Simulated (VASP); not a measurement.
# CuI (F-43m) in VASP: single point with LDA

Aim: the single point of CuI with LDA.

Program: VASP 6.6.1. These are calculated values, not measurements. Logs are shortened: lines on timing, memory, paths and dates and some standing lists are left out, and cuts for length are marked.

## (1) The cell of the first run

Symmetry: F-43m, No. 216, cubic system. The conventional cell has a = 5.862 Å, b = 5.862 Å, c = 5.862 Å, α = 90.00°, β = 90.00°, γ = 90.00°. Within 3.3 Å of Cu (site symmetry -43m) lie 4 I at 2.54 Å. Within 3.3 Å of I (site symmetry -43m) lie 4 Cu at 2.54 Å.

## (2) Single point, LDA

The input, INCAR:

```
SYSTEM = CuI
PREC = Accurate
ENCUT = 600
EDIFF = 1E-6
ISMEAR = 0
SIGMA = 0.02
LREAL = .False.
LASPH = .True.
NELM = 120
ALGO = Normal
ISIF = 2
LWAVE = .False.
LCHARG = .False.
GGA = CA
NBANDS = 16
GGA_COMPAT = .False.
```

The input, KPOINTS:

```
regular mesh
0
Gamma
  8 8 8
  0 0 0
```

The input, POSCAR:

```
CuI
1.0
    0.0000000000      2.9308021319      2.9308021319
    2.9308021319      0.0000000000      2.9308021319
    2.9308021319      2.9308021319      0.0000000000
Cu I
1 1
Direct
    0.0000000000      0.0000000000      0.0000000000
    0.2500000000      0.2500000000      0.2500000000
```

Potentials or basis: VASP PAW LDA potentials, release 64 (Cu, I).

Command:

```
cat potpaw_LDA.64/Cu/POTCAR potpaw_LDA.64/I/POTCAR > POTCAR
mpirun -np 1 vasp_std > vasp.out
```

OUTCAR:

```text
SYSTEM = CuI
   PREC = Accurate
   ENCUT = 600
   EDIFF = 1E-6
   ISMEAR = 0
   LREAL = .False.
   LASPH = .True.
   NELM = 120
   ISIF = 2
   GGA = CA

 ion  position               nearest neighbor table
   1  0.000  0.000  0.000-   2 2.54   2 2.54   2 2.54   2 2.54
   2  0.250  0.250  0.250-   1 2.54   1 2.54   1 2.54   1 2.54

  LATTYP: Found a face centered cubic cell.
 ALAT       =     5.8616042638

  Lattice vectors:

 A1 = (   0.0000000000,   2.9308021319,   2.9308021319)
 A2 = (   2.9308021319,   0.0000000000,   2.9308021319)
 A3 = (   2.9308021319,   2.9308021319,   0.0000000000)

Analysis of symmetry for initial positions (statically):
=====================================================================
 Subroutine PRICEL returns:
 Original cell was already a primitive cell.

 Routine SETGRP: Setting up the symmetry group for a
 face centered cubic supercell.

 Subroutine GETGRP returns: Found 24 space group operations
 (whereof 24 operations were pure point group operations)
 out of a pool of 48 trial point group operations.

The static configuration has the point symmetry T_d .

Analysis of symmetry for dynamics (positions and initial velocities):
=====================================================================
 Subroutine PRICEL returns:
 Original cell was already a primitive cell.

 Routine SETGRP: Setting up the symmetry group for a
 face centered cubic supercell.

 Subroutine GETGRP returns: Found 24 space group operations
 (whereof 24 operations were pure point group operations)
 out of a pool of 48 trial point group operations.

The dynamic configuration has the point symmetry T_d .

 Subroutine INISYM returns: Found 24 space group operations
 (whereof 24 operations are pure point group operations),
 and found     1 'primitive' translations

----------------------------------------------------------------------------------------

                                     Primitive cell

  volume of cell :      50.3488

  direct lattice vectors                    reciprocal lattice vectors
     0.000000000  2.930802132  2.930802132    -0.170601759  0.170601759  0.170601759
     2.930802132  0.000000000  2.930802132     0.170601759 -0.170601759  0.170601759
     2.930802132  2.930802132  0.000000000     0.170601759  0.170601759 -0.170601759

  length of vectors
     4.144780124  4.144780124  4.144780124     0.295490915  0.295490915  0.295490915

  position of ions in fractional coordinates (direct lattice)
     0.000000000  0.000000000  0.000000000
     0.250000000  0.250000000  0.250000000

  ion indices of the primitive-cell ions
   primitive index   ion index
                 1           1
                 2           2

----------------------------------------------------------------------------------------

 KPOINTS: regular mesh

Automatic generation of k-mesh.
 Grid dimensions read from file:
 generate k-points for:    8    8    8

 Generating k-lattice:

  Cartesian coordinates                     Fractional coordinates (reciprocal lattice)
    -0.021325220  0.021325220  0.021325220     0.125000000  0.000000000  0.000000000
     0.021325220 -0.021325220  0.021325220     0.000000000  0.125000000  0.000000000
     0.021325220  0.021325220 -0.021325220     0.000000000  0.000000000  0.125000000

  Length of vectors
     0.036936364  0.036936364  0.036936364

  Shift w.r.t. Gamma in fractional coordinates (k-lattice)
     0.000000000  0.000000000  0.000000000

 Subroutine IBZKPT returns following result:
 ===========================================

 Found     29 irreducible k-points:

 Following reciprocal coordinates:
            Coordinates               Weight
  0.000000  0.000000  0.000000      1.000000
  0.125000  0.000000  0.000000      8.000000
  0.250000  0.000000  0.000000      8.000000
  0.375000  0.000000  0.000000      8.000000
  0.500000  0.000000  0.000000      4.000000
  0.125000  0.125000  0.000000      6.000000
[... 16 lines left out ...]
  0.500000  0.250000  0.125000     48.000000
 -0.375000  0.250000  0.125000     24.000000
 [... further k-points ...]
   k-points           NKPTS =     29   k-points in BZ     NKDIM =     29   number of bands    NBANDS=     16
   number of dos      NEDOS =    301   number of ions     NIONS =      2
   total plane-waves  NPLWV =  46656
   dimension x,y,z NGX =    36 NGY =   36 NGZ =   36
   dimension x,y,z NGXF=    72 NGYF=   72 NGZF=   72
   ions per type =               1   1
   NGX,Y,Z   is equivalent  to a cutoff of  14.44, 14.44, 14.44 a.u.
   NGXF,Y,Z  is equivalent  to a cutoff of  28.88, 28.88, 28.88 a.u.
 SYSTEM =  CuI
   PREC   = accura    normal or accurate (medium, high low for compatibility)
   ISTART =      0    job   : 0-new  1-cont  2-samecut
   ICHARG =      2    charge: 1-file 2-atom 10-const
   ISPIN  =      1    spin polarized calculation?
   LNONCOLLINEAR =      F non collinear calculations
   LSORBIT =      F    spin-orbit coupling
   LASPH  =      T    aspherical Exc in radial PAW
   ENCUT  =  600.0 eV  44.10 Ry    6.64 a.u.   8.28  8.28  8.28*2*pi/ulx,y,z
   NELM   =    120;   NELMIN=  2; NELMDL= -5     # of ELM steps
   EDIFF  = 0.1E-05   stopping-criterion for ELM
   LREAL  =      F    real-space projection
   EDIFFG = 0.1E-04   stopping-criterion for IOM
   NSW    =      0    number of steps for IOM
   IBRION =     -1    ionic relax: 0-MD 1-quasi-New 2-CG
   NFREE  =      0    steps in history (QN), initial steepest desc. (CG)
   ISIF   =      2    stress and relaxation
   ISYM   =      2    0-nonsym 1-usesym 2-fastsym
   POTIM  = 0.5000    time-step for ionic-motion
   TEBEG  =    0.0;   TEEND  =   0.0 temperature during run
   PSTRESS=    0.0 pullay stress
   NELECT =      18.0000    total number of electrons
   NUPDOWN=      -1.0000    fix difference up-down
   EMIN   =  10.00;   EMAX   =-10.00  energy-range for DOS
   EFERMI =   0.00;   METHOD = LEGACY
   ISMEAR =     0;   SIGMA  =   0.02  broadening in eV -4-tet -1-fermi 0-gaus
   EFERMI_NEDOS =   21; number of points for ismear=-14 and -15
   IALGO  =     38    algorithm
   IMIX   =      4    mixing-type and parameters
     AMIX     =   0.40;   BMIX     =  1.00
     AMIX_MAG =   1.60;   BMIX_MAG =  1.00
  volume/ion in A,a.u.               =      25.17       169.89
  Fermi-wavevector in a.u.,A,eV,Ry     =   1.161901  2.195675 18.368058  1.350014
  Thomas-Fermi vector in A             =   2.298468
   LORBIT       =      0    0 simple, 1 ext, 2 COOP (PROOUT), +10 PAW based schemes
   GGA     = CA    functional components
   LHFCALC =     F    Hartree Fock is set to
   AEXX    =    0.0000 exact exchange contribution
   IVDW    =     0    specifies the selected vdW correction
   LEPSILON=     F    determine dielectric tensor
   LRPA    =     F    only Hartree local field effects (RPA)
 non-spin polarized calculation
 Gauss-broadening in eV      SIGMA  =   0.02
  energy-cutoff  :      600.00
  volume of cell :       50.35
 maximum number of plane-waves:      1705
 NGX is ok and might be reduce to    36

 number of electron      18.0000004 magnetization

 Free energy of the ion-electron system (eV)
  ---------------------------------------------------
  ext. energy  EPLUGINS =         0.00000000
  ---------------------------------------------------
  free energy    TOTEN  =        -6.99633501 eV

  energy without entropy =       -6.99633501  energy(sigma->0) =       -6.99633501

 E-fermi :   5.4879     XC(G=0):  -9.7661

 val. band max:        5.3439256084   @ k =   0.0000   0.0000   0.0000
 cond. band min:       6.6302334882   @ k =   0.0000   0.0000   0.0000
 fundamental gap:      1.2863078798
 Fermi energy:         5.4878715109

 k-point     1 :       0.0000    0.0000    0.0000
  band No.  band energies     occupation
      1      -9.2195      2.00000
      2       1.2103      2.00000
      3       1.2103      2.00000
      4       1.2103      2.00000
      5       2.9625      2.00000
      6       2.9625      2.00000
[... 8 lines left out ...]
     15      15.2038      0.00000
     16      15.2038      0.00000

 k-point     2 :       0.1250    0.0000    0.0000
  band No.  band energies     occupation
      1      -9.1279      2.00000
      2       0.9177      2.00000
      3       1.2220      2.00000
      4       1.2220      2.00000
      5       2.9545      2.00000
      6       2.9545      2.00000
[... 8 lines left out ...]
     15      14.3746      0.00000
     16      14.3746      0.00000

 k-point     3 :       0.2500    0.0000    0.0000
  band No.  band energies     occupation
      1      -8.8904      2.00000
      2       0.1864      2.00000
      3       1.2462      2.00000
      4       1.2462      2.00000
      5       2.9498      2.00000
      6       2.9498      2.00000
[... 8 lines left out ...]
     15      14.1578      0.00000
     16      14.1578      0.00000

 k-point     4 :       0.3750    0.0000    0.0000
  band No.  band energies     occupation
      1      -8.6240      2.00000
      2      -0.5615      2.00000
      3       1.2636      2.00000
      4       1.2636      2.00000
      5       2.9725      2.00000
      6       2.9725      2.00000
[... 8 lines left out ...]
     15      15.1802      0.00000
     16      15.1802      0.00000

 k-point     5 :       0.5000    0.0000    0.0000
  band No.  band energies     occupation
      1      -8.5029      2.00000
      2      -0.8747      2.00000
      3       1.2685      2.00000
      4       1.2685      2.00000
      5       2.9932      2.00000
      6       2.9932      2.00000
[... 8 lines left out ...]
     15      16.5485      0.00000
     16      16.5485      0.00000

 k-point     6 :       0.1250    0.1250    0.0000
  band No.  band energies     occupation
      1      -9.0973      2.00000
      2       0.8792      2.00000
      3       1.2039      2.00000
      4       1.2039      2.00000
      5       2.9237      2.00000
      6       2.9768      2.00000
[... 8 lines left out ...]
     15      14.7710      0.00000
     16      15.3650      0.00000

 k-point     7 :       0.2500    0.1250    0.0000
  band No.  band energies     occupation
      1      -8.9077      2.00000
      2       0.3618      2.00000
      3       1.1973      2.00000
      4       1.2101      2.00000
      5       2.8961      2.00000
      6       2.9867      2.00000
[... 8 lines left out ...]
     15      15.1489      0.00000
     16      15.4835      0.00000

 k-point     8 :       0.3750    0.1250    0.0000
  band No.  band energies     occupation
      1      -8.6468      2.00000
      2      -0.3140      2.00000
      3       1.1401      2.00000
      4       1.2320      2.00000
      5       2.9121      2.00000
      6       2.9998      2.00000
[... 8 lines left out ...]
     15      15.1960      0.00000
     16      15.8353      0.00000

 k-point     9 :       0.5000    0.1250    0.0000
  band No.  band energies     occupation
      1      -8.4704      2.00000
      2      -0.7356      2.00000
      3       1.0571      2.00000
      4       1.2588      2.00000
      5       2.9431      2.00000
      6       2.9966      2.00000
[... 8 lines left out ...]
     15      16.0893      0.00000
     16      16.5765      0.00000
[... 172 lines left out ...]
 k-point    19 :       0.5000    0.3750    0.0000
  band No.  band energies     occupation
      1      -8.2970      2.00000
      2      -0.6896      2.00000
      3       0.9644      2.00000
      4       1.2100      2.00000
      5       2.8592      2.00000
      6       3.0367      2.00000
[... 8 lines left out ...]
     15      16.9928      0.00000
     16      18.1144      0.00000

 k-point    20 :      -0.3750    0.3750    0.0000
  band No.  band energies     occupation
      1      -8.2750      2.00000
      2      -0.4818      2.00000
      3       0.4335      2.00000
      4       1.2420      2.00000
      5       2.8013      2.00000
      6       2.9883      2.00000
[... 8 lines left out ...]
     15      15.5790      0.00000
     16      19.2537      0.00000

 k-point    21 :       0.5000    0.5000    0.0000
  band No.  band energies     occupation
      1      -8.2570      2.00000
      2      -0.8447      2.00000
      3       1.1995      2.00000
      4       1.1995      2.00000
      5       2.9132      2.00000
      6       3.0463      2.00000
[... 8 lines left out ...]
     15      17.0203      0.00000
     16      17.7971      0.00000

 k-point    22 :       0.3750    0.2500    0.1250
  band No.  band energies     occupation
      1      -8.7042      2.00000
      2      -0.0248      2.00000
      3       1.0215      2.00000
      4       1.2491      2.00000
      5       2.8765      2.00000
      6       3.0040      2.00000
[... 8 lines left out ...]
     15      15.8968      0.00000
     16      16.8686      0.00000

 k-point    23 :       0.5000    0.2500    0.1250
  band No.  band energies     occupation
      1      -8.4811      2.00000
      2      -0.4007      2.00000
      3       0.7805      2.00000
      4       1.2497      2.00000
      5       2.9047      2.00000
      6       2.9784      2.00000
[... 8 lines left out ...]
     15      16.1961      0.00000
     16      17.0303      0.00000

 k-point    24 :      -0.3750    0.2500    0.1250
  band No.  band energies     occupation
      1      -8.3816      2.00000
      2      -0.5668      2.00000
      3       0.6713      2.00000
      4       1.2426      2.00000
      5       2.8823      2.00000
      6       2.9734      2.00000
[... 8 lines left out ...]
     15      16.2250      0.00000
     16      16.9617      0.00000

 [... further k-points ...]

------------------------ aborting loop because EDIFF is reached ----------------------------------------

  FORCE on cell =-STRESS in cart. coord.  units (eV):
  Direction    XX          YY          ZZ          XY          YZ          ZX
  --------------------------------------------------------------------------------------
  -------------------------------------------------------------------------------------
  Total        0.0771863      0.0771863      0.0771863      0.0000000      0.0000000      0.0000000
  in kB        2.4561854      2.4561854      2.4561854      0.0000000      0.0000000      0.0000000
  external PRESSURE =       2.4561854 kB  Pullay stress =       0.0000000 kB

 VOLUME and BASIS-vectors are now :
 -----------------------------------------------------------------------------
  energy-cutoff  :      600.00
  volume of cell :       50.35
      direct lattice vectors                 reciprocal lattice vectors
     0.000000000  2.930802132  2.930802132    -0.170601759  0.170601759  0.170601759
     2.930802132  0.000000000  2.930802132     0.170601759 -0.170601759  0.170601759
     2.930802132  2.930802132  0.000000000     0.170601759  0.170601759 -0.170601759

 POSITION                                       TOTAL-FORCE (eV/Angst)
 -----------------------------------------------------------------------------------
      0.00000      0.00000      0.00000         0.000000      0.000000      0.000000
      1.46540      1.46540      1.46540        -0.000000     -0.000000     -0.000000
 -----------------------------------------------------------------------------------
    total drift:                                0.000000      0.000000     -0.000000

  FREE ENERGIE OF THE ION-ELECTRON SYSTEM (eV)
  ---------------------------------------------------
  free  energy   TOTEN  =        -6.9963350069 eV

  energy  without entropy=       -6.9963350069  energy(sigma->0) =       -6.99633501
```

It took 19 s on 1 thread of Intel Xeon 8481C, shared host; peak memory 0.19 GiB.

What came out:

* Free energy: -6.9963 eV
* Pressure: 0.2 GPa
* Band gap on the k mesh: 1.29 eV

Levels at points of the mesh, in eV from the valence-band top:
| k point | band 5 | band 6 | band 7 | band 8 | band 9 | band 10 | band 11 | band 12 | band 13 | band 14 |
| --- | --- | --- | --- | --- | --- | --- | --- | --- | --- | --- |
| (0.00, 0.00, 0.00) | -2.38 | -2.38 | 0.00 | 0.00 | 0.00 | 1.29 | 4.75 | 4.75 | 4.75 | 8.12 |
| (0.50, 0.00, 0.00) | -2.35 | -2.35 | -2.30 | -0.90 | -0.90 | 2.15 | 5.32 | 5.32 | 7.37 | 9.44 |
| (0.50, 0.50, 0.00) | -2.43 | -2.30 | -2.28 | -1.93 | -1.93 | 2.41 | 2.77 | 9.78 | 10.24 | 10.24 |

Caveat: spin-orbit coupling is left out, which moves the levels of the heavy elements.
